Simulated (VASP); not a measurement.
A run of VASP 6.6.1 is set up as follows.

Contents of INCAR:

```
SYSTEM = LaAl2N3
PREC = Accurate ; ENCUT = 520
EDIFF = 1E-6 ; ISMEAR = -1
SIGMA = 0.02 ; LREAL = .FALSE.
LASPH = .TRUE. ; NELM = 60
ALGO = Normal ; ISIF = 2
LWAVE = .FALSE. ; LCHARG = .FALSE.
GGA = PE ; NBANDS = 25
```

KPOINTS

```
Automatic mesh
0
G
  8 8 8
  0 0 0
```

Contents of POSCAR:

```
LaAl2N3
1.0
   -1.7203436938      1.7203436938      6.3719730044
    1.7203436938     -1.7203436938      6.3719730044
    1.7203436938      1.7203436938     -6.3719730044
La N Al
1 3 2
Direct
    0.0000000000      0.0000000000      0.0000000000
    0.8164603309      0.8164603309      0.0000000000
    0.1835396691      0.1835396691      0.0000000000
    0.5000000000      0.5000000000      0.0000000000
    0.3283974154      0.3283974154      0.0000000000
    0.6716025846      0.6716025846      0.0000000000
```

Potentials or basis: VASP PAW PBE potentials, release 64 (La, N, Al).

Command:

```console
$ cat potpaw_PBE.64/La/POTCAR potpaw_PBE.64/N/POTCAR potpaw_PBE.64/Al/POTCAR > POTCAR
$ mpirun -np 1 vasp_std > vasp.out
```

Predict the largest force.

0.241 eV/Å.

Predict the pressure.

4.9 GPa.

Stress tensor (GPa, compression positive):
```
4.00 0.00 0.00
0.00 4.00 0.00
0.00 0.00 6.81
```

Caveat: the cell stands under pressure.

Timing: the PBE single point behind this (6 atoms in its input) took 5 min (wall time) on one MPI rank of Intel Xeon 6975P-C (Granite Rapids). The host was shared with other jobs, which can slow a run.
